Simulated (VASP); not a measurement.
# K (I4/mmm) in VASP: notebook

K is run at these levels: r2SCAN; tasks: single point, relaxation of cell and atoms.

All numbers are computed with VASP 6.6.1; they aren't measurements. Logs are shortened: lines on timing, memory, paths and dates and some standing lists are left out, and cuts for length are marked.

### Step 1. The cell of the first run

Symmetry: I4/mmm, No. 139, tetragonal system. Conventional cell: a = 5.427 Å, b = 5.427 Å, c = 5.133 Å, α = 90.00°, β = 90.00°, γ = 90.00°.

### Step 2. Single point, r2SCAN

Input file POSCAR:

```
K
1.0
   -2.7135872669      2.7135872669      2.5664792162
    2.7135872669     -2.7135872669      2.5664792162
    2.7135872669      2.7135872669     -2.5664792162
K
1
Direct
    0.0000000000      0.0000000000      0.0000000000
```

Input file INCAR.step1:

```
SYSTEM = K
PREC = Accurate ; ENCUT = 520
ISMEAR = 0 ; SIGMA = 0.1
LREAL = .False. ; LASPH = .True.
NELM = 100 ; NBANDS = 10
GGA = PE ; ALGO = Normal
EDIFF = 1E-4 ; LWAVE = .True.
LCHARG = .False.
```

Input file INCAR.step2:

```
SYSTEM = K
PREC = Accurate ; ENCUT = 520
EDIFF = 1E-6 ; ISMEAR = 0
SIGMA = 0.1 ; LREAL = .False.
LASPH = .True. ; NELM = 100
ALGO = Normal ; ISIF = 2
LWAVE = .False. ; LCHARG = .True.
METAGGA = R2SCAN ; LMIXTAU = .True.
LELF = .True. ; LVHAR = .True.
NBANDS = 10 ; ISTART = 1
```

Input file KPOINTS:

```
Automatic mesh
0
Gamma
  12 12 12
  0 0 0
```

Potentials or basis: VASP PAW PBE potentials, release 64 (K_sv).

On the command line:

```console
> cat potpaw_PBE.64/K_sv/POTCAR > POTCAR
> cp INCAR.step1 INCAR
> mpirun -np 1 vasp_std > vasp.out
> cp INCAR.step2 INCAR
> mpirun -np 1 vasp_std > vasp.out
```

OUTCAR:

```text
SYSTEM = K
   PREC = Accurate
   ENCUT = 520
   EDIFF = 1E-6
   ISMEAR = 0
   LREAL = .False.
   LASPH = .True.
   NELM = 100
   ISIF = 2
   METAGGA = R2SCAN
   ISTART = 1

 ion  position               nearest neighbor table
   1  0.000  0.000  0.000-

  LATTYP: Found a body centered tetragonal cell.
 ALAT       =     5.4271745338
 C/A-ratio  =     0.9457883472

  Lattice vectors:

 A1 = (  -2.7135872669,   2.7135872669,   2.5664792162)
 A2 = (   2.7135872669,  -2.7135872669,   2.5664792162)
 A3 = (   2.7135872669,   2.7135872669,  -2.5664792162)

Analysis of symmetry for initial positions (statically):
=====================================================================
 Subroutine PRICEL returns:
 Original cell was already a primitive cell.

 Routine SETGRP: Setting up the symmetry group for a
 body centered tetragonal supercell.

 Subroutine GETGRP returns: Found 16 space group operations
 (whereof 16 operations were pure point group operations)
 out of a pool of 16 trial point group operations.

The static configuration has the point symmetry D_4h.

Analysis of symmetry for dynamics (positions and initial velocities):
=====================================================================
 Subroutine PRICEL returns:
 Original cell was already a primitive cell.

 Routine SETGRP: Setting up the symmetry group for a
 body centered tetragonal supercell.

 Subroutine GETGRP returns: Found 16 space group operations
 (whereof 16 operations were pure point group operations)
 out of a pool of 16 trial point group operations.

The dynamic configuration has the point symmetry D_4h.

 Subroutine INISYM returns: Found 16 space group operations
 (whereof 16 operations are pure point group operations),
 and found     1 'primitive' translations

----------------------------------------------------------------------------------------

                                     Primitive cell

  volume of cell :      75.5937

  direct lattice vectors                    reciprocal lattice vectors
    -2.713587267  2.713587267  2.566479216     0.000000000  0.184257940  0.194819423
     2.713587267 -2.713587267  2.566479216     0.184257940  0.000000000  0.194819423
     2.713587267  2.713587267 -2.566479216     0.184257940  0.184257940  0.000000000

  length of vectors
     4.616700908  4.616700908  4.616700908     0.268152188  0.268152188  0.260580078

  position of ions in fractional coordinates (direct lattice)
     0.000000000  0.000000000  0.000000000

  ion indices of the primitive-cell ions
   primitive index   ion index
                 1           1

----------------------------------------------------------------------------------------

 KPOINTS: Automatic mesh

Automatic generation of k-mesh.
 Grid dimensions read from file:
 generate k-points for:   12   12   12

 Generating k-lattice:

  Cartesian coordinates                     Fractional coordinates (reciprocal lattice)
     0.000000000  0.015354828  0.016234952     0.083333333  0.000000000  0.000000000
     0.015354828  0.000000000  0.016234952     0.000000000  0.083333333  0.000000000
     0.015354828  0.015354828  0.000000000     0.000000000  0.000000000  0.083333333

  Length of vectors
     0.022346016  0.022346016  0.021715006

  Shift w.r.t. Gamma in fractional coordinates (k-lattice)
     0.000000000  0.000000000  0.000000000

 Subroutine IBZKPT returns following result:
 ===========================================

 Found    163 irreducible k-points:

 Following reciprocal coordinates:
            Coordinates               Weight
  0.000000  0.000000  0.000000      1.000000
  0.083333  0.000000 -0.000000      8.000000
  0.166667  0.000000  0.000000      8.000000
  0.250000  0.000000 -0.000000      8.000000
  0.333333  0.000000 -0.000000      8.000000
  0.416667  0.000000  0.000000      8.000000
[... 16 lines left out ...]
  0.500000  0.166667 -0.000000     16.000000
 -0.416667  0.166667 -0.000000     16.000000
 [... further k-points ...]
   k-points           NKPTS =    163   k-points in BZ     NKDIM =    163   number of bands    NBANDS=     10
   number of dos      NEDOS =    301   number of ions     NIONS =      1
   total plane-waves  NPLWV =  46656
   dimension x,y,z NGX =    36 NGY =   36 NGZ =   36
   dimension x,y,z NGXF=    72 NGYF=   72 NGZF=   72
   ions per type =               1
   NGX,Y,Z   is equivalent  to a cutoff of  12.96, 12.96, 12.96 a.u.
   NGXF,Y,Z  is equivalent  to a cutoff of  25.93, 25.93, 25.93 a.u.
 SYSTEM =  K
   PREC   = accura    normal or accurate (medium, high low for compatibility)
   ISTART =      1    job   : 0-new  1-cont  2-samecut
   ICHARG =      0    charge: 1-file 2-atom 10-const
   ISPIN  =      1    spin polarized calculation?
   LNONCOLLINEAR =      F non collinear calculations
   LSORBIT =      F    spin-orbit coupling
   LASPH  =      T    aspherical Exc in radial PAW
   ENCUT  =  520.0 eV  38.22 Ry    6.18 a.u.   8.58  8.58  8.58*2*pi/ulx,y,z
   NELM   =    100;   NELMIN=  2; NELMDL=  0     # of ELM steps
   EDIFF  = 0.1E-05   stopping-criterion for ELM
   LREAL  =      F    real-space projection
   EDIFFG = 0.1E-04   stopping-criterion for IOM
   NSW    =      0    number of steps for IOM
   IBRION =     -1    ionic relax: 0-MD 1-quasi-New 2-CG
   NFREE  =      0    steps in history (QN), initial steepest desc. (CG)
   ISIF   =      2    stress and relaxation
   ISYM   =      2    0-nonsym 1-usesym 2-fastsym
   POTIM  = 0.5000    time-step for ionic-motion
   TEBEG  =    0.0;   TEEND  =   0.0 temperature during run
   PSTRESS=    0.0 pullay stress
   NELECT =       9.0000    total number of electrons
   NUPDOWN=      -1.0000    fix difference up-down
   EMIN   =  10.00;   EMAX   =-10.00  energy-range for DOS
   EFERMI =   0.00;   METHOD = LEGACY
   ISMEAR =     0;   SIGMA  =   0.10  broadening in eV -4-tet -1-fermi 0-gaus
   EFERMI_NEDOS =   21; number of points for ismear=-14 and -15
   IALGO  =     38    algorithm
   IMIX   =      4    mixing-type and parameters
     AMIX     =   0.40;   BMIX     =  1.00
     AMIX_MAG =   1.60;   BMIX_MAG =  1.00
  volume/ion in A,a.u.               =      75.59       510.13
  Fermi-wavevector in a.u.,A,eV,Ry     =   0.805367  1.521923  8.824959  0.648616
  Thomas-Fermi vector in A             =   1.913599
   LORBIT       =      0    0 simple, 1 ext, 2 COOP (PROOUT), +10 PAW based schemes
   METAGGA = R2SCAN    functional components
   LHFCALC =     F    Hartree Fock is set to
   AEXX    =    0.0000 exact exchange contribution
   IVDW    =     0    specifies the selected vdW correction
   LEPSILON=     F    determine dielectric tensor
   LRPA    =     F    only Hartree local field effects (RPA)
 non-spin polarized calculation
 Gauss-broadening in eV      SIGMA  =   0.10
  energy-cutoff  :      520.00
  volume of cell :       75.59
 maximum number of plane-waves:      2057
 NGX is ok and might be reduce to    36
   NGX = 17   NGY = 17   NGZ = 17

 number of electron       9.0000001 magnetization

 Free energy of the ion-electron system (eV)
  ---------------------------------------------------
  ext. energy  EPLUGINS =         0.00000000
  ---------------------------------------------------
  free energy    TOTEN  =        -6.01270347 eV

  energy without entropy =       -6.00868635  energy(sigma->0) =       -6.01069491

 E-fermi :  -0.1369     XC(G=0):  -5.8377

 val. band max:       -0.1504622180   @ k =   0.5000   0.3333  -0.0000
 cond. band min:      -0.1338754998   @ k =   0.3333   0.0833   0.0833
 fundamental gap:      0.0165867181
 Fermi energy:        -0.1369394193

 k-point     1 :       0.0000    0.0000    0.0000
  band No.  band energies     occupation
      1     -33.7974      2.00000
      2     -16.4709      2.00000
      3     -16.4702      2.00000
      4     -16.4702      2.00000
      5      -2.3878      2.00000
      6       4.4045      0.00000
      7       4.7123      0.00000
      8       4.7123      0.00000
      9       5.3454      0.00000
     10       5.7384      0.00000

 k-point     2 :       0.0833    0.0000   -0.0000
  band No.  band energies     occupation
      1     -33.7971      2.00000
      2     -16.4749      2.00000
      3     -16.4716      2.00000
      4     -16.4706      2.00000
      5      -2.2959      2.00000
      6       4.3490      0.00000
      7       4.5481      0.00000
      8       4.6966      0.00000
      9       5.2906      0.00000
     10       5.5933      0.00000

 k-point     3 :       0.1667    0.0000    0.0000
  band No.  band energies     occupation
      1     -33.7964      2.00000
      2     -16.4865      2.00000
      3     -16.4756      2.00000
      4     -16.4708      2.00000
      5      -2.0240      2.00000
      6       3.9467      0.00000
      7       4.0883      0.00000
      8       4.8436      0.00000
      9       5.2989      0.00000
     10       5.4673      0.00000

 k-point     4 :       0.2500    0.0000   -0.0000
  band No.  band energies     occupation
      1     -33.7954      2.00000
      2     -16.5023      2.00000
      3     -16.4810      2.00000
      4     -16.4712      2.00000
      5      -1.5837      2.00000
      6       3.1238      0.00000
      7       3.7596      0.00000
      8       5.1638      0.00000
      9       5.3944      0.00000
     10       5.4587      0.00000

 k-point     5 :       0.3333    0.0000   -0.0000
  band No.  band energies     occupation
      1     -33.7945      2.00000
      2     -16.5179      2.00000
      3     -16.4864      2.00000
      4     -16.4715      2.00000
      5      -0.9937      2.00000
      6       2.2546      0.00000
      7       3.4835      0.00000
      8       5.4546      0.00000
      9       5.5385      0.00000
     10       5.6147      0.00000

 k-point     6 :       0.4167    0.0000    0.0000
  band No.  band energies     occupation
      1     -33.7938      2.00000
      2     -16.5292      2.00000
      3     -16.4903      2.00000
      4     -16.4718      2.00000
      5      -0.2805      1.95768
      6       1.3805      0.00000
      7       3.3059      0.00000
      8       5.3650      0.00000
      9       5.7603      0.00000
     10       6.1737      0.00000
[... 183 lines left out ...]
 k-point    21 :       0.3333    0.1667   -0.0000
  band No.  band energies     occupation
      1     -33.7935      2.00000
      2     -16.5259      2.00000
      3     -16.4943      2.00000
      4     -16.4768      2.00000
      5      -0.0175      0.09120
      6       1.4838      0.00000
      7       2.7810      0.00000
      8       4.9948      0.00000
      9       5.6159      0.00000
     10       6.2245      0.00000

 k-point    22 :       0.4167    0.1667    0.0000
  band No.  band energies     occupation
      1     -33.7933      2.00000
      2     -16.5279      2.00000
      3     -16.4969      2.00000
      4     -16.4766      2.00000
      5       0.6707      0.00000
      6       0.7687      0.00000
      7       2.7047      0.00000
      8       4.9121      0.00000
      9       5.8484      0.00000
     10       6.0892      0.00000

 k-point    23 :       0.5000    0.1667   -0.0000
  band No.  band energies     occupation
      1     -33.7936      2.00000
      2     -16.5249      2.00000
      3     -16.4949      2.00000
      4     -16.4759      2.00000
      5      -0.1009      0.61045
      6       1.5716      0.00000
      7       2.7664      0.00000
      8       5.0219      0.00000
      9       5.6415      0.00000
     10       6.0905      0.00000

 k-point    24 :      -0.4167    0.1667   -0.0000
  band No.  band energies     occupation
      1     -33.7942      2.00000
      2     -16.5176      2.00000
      3     -16.4892      2.00000
      4     -16.4750      2.00000
      5      -0.7930      2.00000
      6       2.3224      0.00000
      7       2.9944      0.00000
      8       5.2236      0.00000
      9       5.3624      0.00000
     10       5.9905      0.00000

 [... further k-points ...]

------------------------ aborting loop because EDIFF is reached ----------------------------------------

  FORCE on cell =-STRESS in cart. coord.  units (eV):
  Direction    XX          YY          ZZ          XY          YZ          ZX
  --------------------------------------------------------------------------------------
  -------------------------------------------------------------------------------------
  Total        0.0059275      0.0059275      0.0151124      0.0000000      0.0000000      0.0000000
  in kB        0.1256302      0.1256302      0.3203013      0.0000000      0.0000000      0.0000000
  external PRESSURE =       0.1905206 kB  Pullay stress =       0.0000000 kB

 VOLUME and BASIS-vectors are now :
 -----------------------------------------------------------------------------
  energy-cutoff  :      520.00
  volume of cell :       75.59
      direct lattice vectors                 reciprocal lattice vectors
    -2.713587267  2.713587267  2.566479216     0.000000000  0.184257940  0.194819423
     2.713587267 -2.713587267  2.566479216     0.184257940  0.000000000  0.194819423
     2.713587267  2.713587267 -2.566479216     0.184257940  0.184257940  0.000000000

 POSITION                                       TOTAL-FORCE (eV/Angst)
 -----------------------------------------------------------------------------------
      0.00000      0.00000      0.00000         0.000000      0.000000     -0.000000
 -----------------------------------------------------------------------------------
    total drift:                                0.000000     -0.000000      0.000000

  FREE ENERGIE OF THE ION-ELECTRON SYSTEM (eV)
  ---------------------------------------------------
  free  energy   TOTEN  =        -6.0127034717 eV

  energy  without entropy=       -6.0086863486  energy(sigma->0) =       -6.01069491
```

Wall time 5.5 min (1 thread of AMD EPYC 9R45 (Zen 5), shared host); peak memory 0.26 GiB.

What came out:

```
Free energy            : -6.0127 eV
Pressure               : 0.0 GPa
Band gap on the k mesh : zero (an odd number of electrons rules out a gap without spin polarisation)
```

Caveat: the PAW data sets were made with another functional, which shifts forces and pressure a little.

[end of part 1 of 2]
